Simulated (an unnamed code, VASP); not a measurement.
Si3Te in VASP and in the unnamed code

```
Si Te
1.0
     6.43268    0.00000    0.00000
    -3.21634    5.57086    0.00000
     0.00000    0.00000    4.31565
Si Te
6 2
Cartesian
  3.2163 4.0736 1.0789
  -1.9197 4.8222 3.2367
  1.2966 0.7486 1.0789
  0.0000 1.4972 3.2367
  5.1360 0.7486 1.0789
  1.9197 4.8222 3.2367
  0.0000 3.7139 1.0789
  3.2163 1.8570 3.2367
```

Change from the starting cell: species swapped into the Ti3Ga type (P6_3/mmc, No. 194).

Alike in both runs: functional PBE; k mesh 3 × 3 × 4; occupations gaussian, width 0.1 eV; no spin polarisation.

The unnamed code relaxed the structure, and its values are those at the end. VASP's run is a single point on that final structure, the one shown.

|  | VASP | unnamed code |
| --- | --- | --- |
| version | VASP 6.6.1 | unnamed code |
| potentials or method | VASP PAW PBE potentials, release 64 (Si, Te) | scalar-relativistic, plane waves, PAW |
| plane-wave cutoff (eV) | 520 | 420 |
| valence electrons in the cell | 36 | 56 |

```tsv
	VASP	unnamed code	unnamed code less VASP
gap on the k mesh at the Fermi level (eV)	none	none	-
pressure (GPa)	0.0	0.1	+0.04
```

A gap of «none» marks a metal or a gap that the smearing closes. VASP's potentials hold 36 valence electrons a cell and the unnamed code's 56, so a difference there can come from the potentials and not from the codes.

The k mesh is coarse, so the values compare programs but aren't converged. Neither program's run includes spin-orbit coupling.

How long it took:

|  | VASP | unnamed code |
| --- | --- | --- |
| wall time | not given | 29 s |
| run on | 1 core | 1 thread |
| processor | Intel Xeon 8259CL | Arm Neoverse V2 |
| launch command | `mpirun -np 1 vasp_std > vasp.out` | `dft run input.yaml --threads 1 --pin off --max-ram 2560MiB --backend cpu --events-out ev --progress --plain --runs-dir out` |

Each run was timed once on a shared host, so it is rough. The unnamed code's time covers its whole relaxation, of 9 steps. The unnamed code was a development build.
